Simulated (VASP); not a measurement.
Write the native input for VASP 6.6.1 that does the following.

- Task: single point
- Functional: PBEsol
- Potentials or basis: VASP PAW PBE potentials, release 64 (In_d, Ga_d, As, P)
- Cutoff: 520 eV
- k mesh: 6 × 6 × 6
- Occupations: gaussian, width 0.1 eV
- Spin: no spin polarisation
- Dipole correction: no
- Further INCAR settings: ALGO = Normal; EDIFF = 1e-06; NBANDS = 46

The structure of InGaAsP lies in POSCAR:

```
InGaAsP
1.0
    4.0587021173     -4.0587021173      0.0000000000
    4.0629065606      4.0629065606      0.0000000000
    0.0000000000      0.0000000000      5.8032675918
In Ga As P
2 2 2 2
Direct
    0.0000000000     -0.0066894552      0.5000000000
    0.5000000000      0.5066894552      0.5000000000
    0.0000000000      0.5106375018      0.0000000000
    0.5000000000     -0.0106375018      0.0000000000
    0.2500000000      0.2500000000      0.7715306276
    0.7500000000      0.2500000000      0.2284693724
    0.7500000000      0.7500000000      0.7697554065
    0.2500000000      0.7500000000      0.2302445935
```

The input as run:

INCAR

```
SYSTEM = InGaAsP
ALGO = Normal
EDIFF = 1E-6
ENCUT = 520
GGA = PS
ISIF = 2
ISMEAR = 0
LASPH = .TRUE.
LCHARG = .TRUE.
LELF = .TRUE.
LREAL = .FALSE.
LVHAR = .TRUE.
LWAVE = .FALSE.
NBANDS = 46
NELM = 80
PREC = Accurate
SIGMA = 0.1
```

KPOINTS

```
k-points
0
G
  6 6 6
  0 0 0
```

Potentials or basis: VASP PAW PBE potentials, release 64 (In_d, Ga_d, As, P).

Launch:

```console
$ cat potpaw_PBE.64/In_d/POTCAR potpaw_PBE.64/Ga_d/POTCAR potpaw_PBE.64/As/POTCAR potpaw_PBE.64/P/POTCAR > POTCAR
$ mpirun -np 1 vasp_std > vasp.out
```

It gave:

| Quantity | Value |
| --- | --- |
| Pressure | 0.1 GPa |
| Largest force | 0.013 eV/Å |
| Band gap on the k mesh | 0.34 eV |

Caveat: semilocal functionals underestimate gaps, and a narrow one can read as zero; the PAW data sets were made with another functional, which shifts forces and pressure a little; spin-orbit coupling is left out, which moves the levels of the heavy elements.

Wall time 9.8 min on 1 thread of Intel(R) Xeon(R) Platinum 8259CL CPU @ 2.50GHz (Skylake/Cascade Lake) (shared host), peak memory 0.68 GiB.
